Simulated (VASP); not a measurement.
# BaF2 (Fm-3m) in VASP: vibrations by perturbation theory with PBE

Aim: the vibrations by perturbation theory of BaF2 with PBE.

All numbers are computed with VASP 6.6.1; they aren't measurements. Logs are shortened: lines on timing, memory, paths and dates and some standing lists are left out, and cuts for length are marked.

### 1 The cell of the first run

Symmetry: Fm-3m, No. 225, cubic system. The conventional cell has a = 6.364 Å, b = 6.364 Å, c = 6.364 Å, α = 90.00°, β = 90.00°, γ = 90.00°. Ba (site symmetry m-3m) has 8 F at 2.76 Å within 3.6 Å. F (site symmetry -43m) has 4 Ba at 2.76 Å and 6 F at 3.18 Å within 3.6 Å.

### 2 Vibrations by perturbation theory, PBE

INCAR reads:

```
SYSTEM = BaF2
ALGO = Normal
EDIFF = 1E-8
ENCUT = 600
GGA = PE
GGA_COMPAT = .FALSE.
IBRION = 8
ISIF = 2
ISMEAR = 0
LASPH = .TRUE.
LCHARG = .FALSE.
LEPSILON = .TRUE.
LREAL = .FALSE.
LWAVE = .FALSE.
NELM = 120
NSW = 1
PREC = Accurate
SIGMA = 0.01
```

KPOINTS reads:

```
k-points
0
G
  6 6 6
  0 0 0
```

POSCAR reads:

```
BaF2
1.0
    0.0000000000      3.1821000000      3.1821000000
    3.1821000000      0.0000000000      3.1821000000
    3.1821000000      3.1821000000      0.0000000000
Ba F
1 2
Direct
    0.0000000000      0.0000000000      0.0000000000
    0.2500000000      0.2500000000      0.2500000000
    0.7500000000      0.7500000000      0.7500000000
```

Potentials or basis: VASP PAW PBE potentials, release 64 (Ba_sv, F).

On the command line:

```console
$ cat potpaw_PBE.64/Ba_sv/POTCAR potpaw_PBE.64/F/POTCAR > POTCAR
$ mpirun -np 1 vasp_std > vasp.out
```

OUTCAR:

```text
SYSTEM = BaF2
   EDIFF = 1E-8
   ENCUT = 600
   GGA = PE
   IBRION = 8
   ISIF = 2
   ISMEAR = 0
   LASPH = .TRUE.
   LEPSILON = .TRUE.
   LREAL = .FALSE.
   NELM = 120
   NSW = 1
   PREC = Accurate

 ion  position               nearest neighbor table
   1  0.000  0.000  0.000-   3 2.76   3 2.76   3 2.76   2 2.76   3 2.76   2 2.76   2 2.76   2 2.76

   2  0.250  0.250  0.250-   1 2.76   1 2.76   1 2.76   1 2.76
   3  0.750  0.750  0.750-   1 2.76   1 2.76   1 2.76   1 2.76

  LATTYP: Found a face centered cubic cell.
 ALAT       =     6.3642000000

  Lattice vectors:

 A1 = (   0.0000000000,   3.1821000000,   3.1821000000)
 A2 = (   3.1821000000,   0.0000000000,   3.1821000000)
 A3 = (   3.1821000000,   3.1821000000,   0.0000000000)

Analysis of symmetry for initial positions (statically):
=====================================================================
 Subroutine PRICEL returns:
 Original cell was already a primitive cell.

 Routine SETGRP: Setting up the symmetry group for a
 face centered cubic supercell.

 Subroutine GETGRP returns: Found 48 space group operations
 (whereof 48 operations were pure point group operations)
 out of a pool of 48 trial point group operations.

The static configuration has the point symmetry O_h .

Analysis of symmetry for dynamics (positions and initial velocities):
=====================================================================
 Subroutine PRICEL returns:
 Original cell was already a primitive cell.

 Routine SETGRP: Setting up the symmetry group for a
 face centered cubic supercell.

 Subroutine GETGRP returns: Found 48 space group operations
 (whereof 48 operations were pure point group operations)
 out of a pool of 48 trial point group operations.

The dynamic configuration has the point symmetry O_h .

[... 543 lines left out ...]
  --------------------------------------------------------------------------------
  x     0.00000     0.00000     0.00000     0.00000     0.00000     0.00000
  y     0.00000     0.00000     0.00000     0.00000     0.00000     0.00000
  z     0.00000     0.00000     0.00000     0.00000     0.00000     0.00000

 PIEZOELECTRIC TENSOR (including local field effects)  for field in x, y, z        (C/m^2)
          XX          YY          ZZ          XY          YZ          ZX
  --------------------------------------------------------------------------------
  x     0.00000     0.00000     0.00000     0.00000     0.00000     0.00000
  y     0.00000     0.00000     0.00000     0.00000     0.00000     0.00000
  z     0.00000     0.00000     0.00000     0.00000     0.00000     0.00000

 BORN EFFECTIVE CHARGES (including local field effects) (in |e|, cummulative output)
 ---------------------------------------------------------------------------------
 ion    1
    1     2.53643     0.00000     0.00000
    2     0.00000     2.53643     0.00000
    3     0.00000     0.00000     2.53643
 ion    2
    1    -1.26821     0.00000     0.00000
    2     0.00000    -1.26821     0.00000
    3     0.00000     0.00000    -1.26821
 ion    3
    1    -1.26821     0.00000     0.00000
    2     0.00000    -1.26821     0.00000
    3     0.00000     0.00000    -1.26821

 INTERNAL STRAIN TENSOR FOR ION    3 for displacements in x,y,z  (eV/Angst):
          X           Y           Z          XY          YZ          ZX
  --------------------------------------------------------------------------------
  x    -0.00000    -0.00000    -0.00000     0.00000     1.59170     0.00000
  y     0.00000     0.00000     0.00000     0.00000    -0.00000     1.59170
  z    -0.00000    -0.00000     0.00000     1.59170     0.00000     0.00000

 SECOND DERIVATIVES (NOT SYMMETRIZED)
 ------------------------------------
               1X          1Y          1Z          2X          2Y          2Z          3X          3Y          3Z
  1X    -2.499661    0.000000    0.000000    1.249831    0.000000    0.000000    1.249831    0.000000    0.000000
  1Y     0.000000   -2.499661    0.000000    0.000000    1.249831    0.000000    0.000000    1.249831    0.000000
  1Z     0.000000    0.000000   -2.499661    0.000000    0.000000    1.249831    0.000000    0.000000    1.249831
  2X     1.251955    0.000000    0.000000   -2.328803    0.000000    0.000000    1.076848    0.000000    0.000000
  2Y     0.000000    1.251955    0.000000    0.000000   -2.328803    0.000000    0.000000    1.076848    0.000000
  2Z     0.000000    0.000000    1.251955    0.000000    0.000000   -2.328803    0.000000    0.000000    1.076848
  3X     1.251955    0.000000    0.000000    1.076848    0.000000    0.000000   -2.328803    0.000000    0.000000
  3Y     0.000000    1.251955    0.000000    0.000000    1.076848    0.000000    0.000000   -2.328803    0.000000
  3Z     0.000000    0.000000    1.251955    0.000000    0.000000    1.076848    0.000000    0.000000   -2.328803

 Eigenvectors and eigenvalues of the dynamical matrix
 ----------------------------------------------------

   1 f  =    6.619068 THz    41.588831 2PiTHz  220.788346 cm-1    27.374254 meV
             X         Y         Z           dx          dy          dz
      0.000000  0.000000  0.000000     0.000000    0.000000   -0.000000
      1.591050  1.591050  1.591050     0.687561    0.165104   -0.000000
      4.773150  4.773150  4.773150    -0.687561   -0.165104    0.000000
[... 43 lines left out ...]
   9 f/i=    0.001585 THz     0.009959 2PiTHz    0.052871 cm-1     0.006555 meV
             X         Y         Z           dx          dy          dz
      0.000000  0.000000  0.000000    -0.398176    0.031979    0.789938
      1.591050  1.591050  1.591050    -0.147973    0.011884    0.293562
      4.773150  4.773150  4.773150    -0.147973    0.011884    0.293562

--------------------------------------------------------------------------------------------------------

 MACROSCOPIC STATIC DIELECTRIC TENSOR IONIC CONTRIBUTION
 ------------------------------------------------------
           7.222920    -0.000000    -0.000000
          -0.000000     7.222920     0.000000
          -0.000000     0.000000     7.222920
 ------------------------------------------------------

 ELASTIC MODULI CONTR FROM IONIC RELAXATION (kBar)
 Direction    XX          YY          ZZ          XY          YZ          ZX
 --------------------------------------------------------------------------------
 XX          -0.0000     -0.0000     -0.0000      0.0000      0.0000     -0.0000
 YY          -0.0000     -0.0000     -0.0000      0.0000      0.0000     -0.0000
 ZZ          -0.0000     -0.0000     -0.0000     -0.0000      0.0000     -0.0000
 XY           0.0000      0.0000     -0.0000    -36.9906     -0.0000     -0.0000
 YZ           0.0000      0.0000      0.0000     -0.0000    -36.9906      0.0000
 ZX          -0.0000     -0.0000     -0.0000     -0.0000      0.0000    -36.9906
 --------------------------------------------------------------------------------

 PIEZOELECTRIC TENSOR IONIC CONTR  for field in x, y, z        (C/m^2)
          XX          YY          ZZ          XY          YZ          ZX
  --------------------------------------------------------------------------------
  x     0.00000     0.00000     0.00000    -0.00000    -0.00000     0.00000
  y    -0.00000     0.00000     0.00000    -0.00000    -0.00000    -0.00000
  z     0.00000     0.00000    -0.00000    -0.00000     0.00000    -0.00000
```

OSZICAR:

```text
N       E                     dE             d eps       ncg     rms          rms(c)
DAV:   1     0.176120420299E+03    0.17612E+03   -0.13957E+04   512   0.155E+03
DAV:   2    -0.110056967980E+02   -0.18713E+03   -0.18423E+03   672   0.300E+02
DAV:   3    -0.187721671717E+02   -0.77665E+01   -0.77591E+01   680   0.727E+01
[... 191 lines left out ...]
RMM:   8    -0.540307885118E+00    0.83397E-05   -0.82353E-08  3219   0.163E-03    0.159E-04
RMM:   9    -0.540307484101E+00    0.40102E-06    0.76099E-08  3464   0.646E-04    0.690E-05
RMM:  10    -0.540308522431E+00   -0.10383E-05   -0.30198E-07  3053   0.261E-04    0.263E-05
RMM:  11    -0.540308240198E+00    0.28223E-06   -0.54903E-08  3419   0.926E-05    0.867E-06
RMM:  12    -0.540308267698E+00   -0.27500E-07   -0.47729E-08  3330   0.332E-05    0.180E-06
RMM:  13    -0.540308257994E+00    0.97049E-08   -0.16472E-08  3471   0.993E-06    0.942E-07
 Linear response finished
```

stdout:

```text
POSCAR found type information on POSCAR BaF
 POSCAR found :  2 types and       3 ions
 scaLAPACK will be used
 LDA part: xc-table for (Slater+PW92), standard interpolation
 POSCAR, INCAR and KPOINTS ok, starting setup
 FFT: planning ... GRIDC
 FFT: planning ... GRID_SOFT
 FFT: planning ... GRID
 WAVECAR not read
 entering main loop
[... 23 lines left out ...]
  Direction:   3
 dielectric tensor                  component  3 :     0.009    -0.002     2.282
 Linear response DOF=           2
 Linear response progress:
 first order change of Fermi-energy   0.38201E-04
 force on displaced ion       1 direction 1 :  -2.500   0.000   0.000
 Born effective charge ion    1 direction 1 :   2.536   0.000   0.000
 Linear response progress:
 first order change of Fermi-energy   0.35934E+00
 force on displaced ion       2 direction 1 :  -2.329   0.000   0.000
 Born effective charge ion    2 direction 1 :  -1.268   0.000   0.000
 Born effective charges drift removed
 Linear response finished
```

Wall time 6.8 min (1 thread of Intel Xeon Platinum 8259CL at 2.50GHz (Skylake/Cascade Lake), shared host); peak memory 0.37 GiB.

Results:

| Quantity | Value |
| --- | --- |
| Electronic dielectric tensor (diagonal) | 2.28 |
| Born charges (mean of the diagonal) | Ba +2.54; F -1.27 e |
| Highest phonon frequency at Γ, LO-TO splitting left out | 221 cm⁻¹ |

Phonon frequencies in cm⁻¹ (negative: imaginary):
| q point | frequencies |
| --- | --- |
| (0.000, 0.000, 0.000) | 0 0 0 151 151 151 221 221 221 |

Electronic dielectric tensor:
```
2.28 0.00 0.00
0.00 2.28 0.00
0.00 0.00 2.28
```

Born effective charge tensors (e):
atom 1, Ba
```
2.54 0.00 0.00
0.00 2.54 0.00
0.00 0.00 2.54
```
atom 2, F
```
-1.27  0.00  0.00
 0.00 -1.27  0.00
 0.00  0.00 -1.27
```
atom 3, F
```
-1.27  0.00  0.00
 0.00 -1.27  0.00
 0.00  0.00 -1.27
```

Caveat: the cell wasn't relaxed at this level first, which shifts response properties; spin-orbit coupling is left out, which moves the levels of the heavy elements.
